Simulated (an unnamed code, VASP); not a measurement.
## Two plane-wave programs on Co

```
CELL_PARAMETERS angstrom
2.46192 0.00000 0.00000
-1.23096 2.13209 0.00000
0.00000 0.00000 3.96614
ATOMIC_POSITIONS crystal
Co 0.33333 0.66667 0.25000
Co 0.66667 0.33333 0.75000
```

Alike in both runs: task single point; functional LDA; k mesh 25 × 25 × 13; occupations fermi-dirac, width 0.1 eV; no spin polarisation.

|  | VASP | unnamed code |
| --- | --- | --- |
| version | VASP 6.6.1 | unnamed code |
| potentials or method | VASP PAW LDA potentials, release 64 (Co), cutoff 520 eV | plane waves (420 eV) with PAW, scalar-relativistic |
| valence electrons in the cell | 18 | 34 |

```csv
,VASP,unnamed code,unnamed code less VASP
pressure (GPa),-20.3,-19.9,+0.39
"traceless stress, the component that is largest in VASP (GPa)",-0.39,-0.33,+0.066
```

LDA's correlation is that of Perdew and Zunger in VASP and of Perdew and Wang (1992) in the unnamed code. VASP's potentials hold 18 valence electrons a cell and the unnamed code's 34, so a difference there can come from the potentials and not from the codes.
